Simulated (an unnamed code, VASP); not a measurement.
Two plane-wave programs on Cs

```
CELL_PARAMETERS angstrom
4.60684 0.00000 0.00000
0.00000 4.60684 0.00000
0.00000 0.00000 4.60684
ATOMIC_POSITIONS crystal
Cs 0.00000 0.00000 0.00000
```

Alike in both runs: task single point; functional LDA; k mesh 8 × 8 × 8; occupations fermi-dirac, width 0.1 eV; no spin polarisation.

|  | VASP | unnamed code |
| --- | --- | --- |
| version | VASP 6.6.1 | unnamed code |
| potentials or method | VASP PAW LDA potentials, release 64 (Cs_sv) | plane waves (420 eV) with PAW, scalar-relativistic |
| plane-wave cutoff (eV) | 520 | 420 |
| valence electrons in the cell | 9 | 9 |

|  | VASP | unnamed code | unnamed code less VASP |
| --- | --- | --- | --- |
| pressure (GPa) | 0.1 | 0.2 | +0.01 |

The unnamed code warns that its potentials were made for another functional, while VASP's fit it. LDA's correlation is that of Perdew and Zunger in VASP and of Perdew and Wang (1992) in the unnamed code.

Spin-orbit coupling is off throughout.

How long it took:

|  | VASP | unnamed code |
| --- | --- | --- |
| wall time | not given | 1 s |
| run on | 1 core | 2 threads |
| processor | AMD EPYC 9R45 (Zen 5) | Arm Neoverse V1 |
| launch command | `mpirun -np 1 vasp_std > vasp.out` | not recorded |

Each run was timed once on a host shared with other jobs, which can slow it. A time includes anything else that the run computed. The unnamed code was a development build. These times show the scale of the cost.
